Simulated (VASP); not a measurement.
Here is a VASP 6.6.1 calculation.

The input INCAR:

```
SYSTEM = P
PREC = Accurate
ENCUT = 600
EDIFF = 1E-7
ISMEAR = 0
SIGMA = 0.1
LREAL = .False.
LASPH = .True.
NELM = 100
ALGO = Normal
ISIF = 3
LWAVE = .False.
LCHARG = .False.
GGA = PE
IBRION = 2
NSW = 100
EDIFFG = -0.01
```

Contents of KPOINTS:

```
regular mesh
0
Gamma
  21 21 18
  0 0 0
```

File POSCAR:

```
P
1.0
    3.2989391212      0.0000000000      0.0000000000
   -1.6494695606      2.8569650845      0.0000000000
    0.0000000000      0.0000000000      3.2153378347
P
2
Direct
    0.3333333333      0.6666666667      0.2500000000
    0.6666666667      0.3333333333      0.7500000000
```

Potentials or basis: VASP PAW PBE potentials, release 64 (P).

Command:

```sh
$ cat potpaw_PBE.64/P/POTCAR > POTCAR
$ mpirun -np 1 vasp_std > vasp.out
```

(1) Predict the band gap on the k mesh.

(2) What does it give for the space group after relaxing (to 0.1 Å)?

Answers

(1) zero (bands 5 and 6 overlap by 5.73 eV).

(2) P6_3/mmc (No. 194).

The PBE cell relaxation behind this (2 atoms in its input) took 96 s (wall time) on one MPI rank of Intel Xeon 8259CL. The host was shared with other jobs, which can slow a run.
